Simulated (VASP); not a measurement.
Write the native input for VASP 6.6.1 that does the following.

```yaml
Task: single point
Functional: PBE
Potentials_or_basis: VASP PAW PBE potentials, release 64 (Mg, Se)
Cutoff: 600 eV
k_mesh: 4 × 4 × 4
Occupations: gaussian, width 0.01 eV
Spin: no spin polarisation
Dipole_correction: no
Further_INCAR_settings: ALGO = Normal; EDIFF = 1e-06; NBANDS = 11
```

The structure of MgSe lies in POSCAR:

```
MgSe
1.0
   -0.0239100166      2.7386203588      2.7709962184
    2.7012827963      0.0289416026      2.7181545825
    2.7503207928      2.7348067361     -0.0200963939
Mg Se
1 1
Direct
    0.0579800000      0.9885700000      0.9638400000
    0.4749600000      0.5409400000      0.4597600000
```

The input as run:

INCAR

```
PREC     = Accurate       # precision mode
ENCUT    = 600            # plane-wave cutoff, eV
EDIFF    = 1E-6           # SCF threshold, eV
ISMEAR   = 0              # smearing method
SIGMA    = 0.01           # smearing width, eV
LREAL    = False          # projectors in reciprocal space
LASPH    = True           # aspherical terms in the spheres
NELM     = 120            # most SCF steps
ALGO     = Normal         # electronic algorithm
ISIF     = 2              # what is computed and relaxed
LWAVE    = False          # write WAVECAR
LCHARG   = False          # write CHGCAR
GGA      = PE             # functional
NBANDS   = 11             # bands
GGA_COMPAT= False
```

KPOINTS

```
regular mesh
0
Gamma
  4 4 4
```

Potentials or basis: VASP PAW PBE potentials, release 64 (Mg, Se).

Launch:

```bash
$ cat potpaw_PBE.64/Mg/POTCAR potpaw_PBE.64/Se/POTCAR > POTCAR
$ mpirun -np 1 vasp_std > vasp.out
```

Results of the run:

```
Pressure               : 3.5 GPa
Largest force          : 0.810 eV/Å
Band gap on the k mesh : 1.63 eV (least direct gap 2.35 eV)
```

Caveat: the k points lie up to 0.50 Å⁻¹ apart.

Run time: 20 s on 1 thread of Intel Xeon 8259CL, on a shared host, peak memory 0.18 GiB.
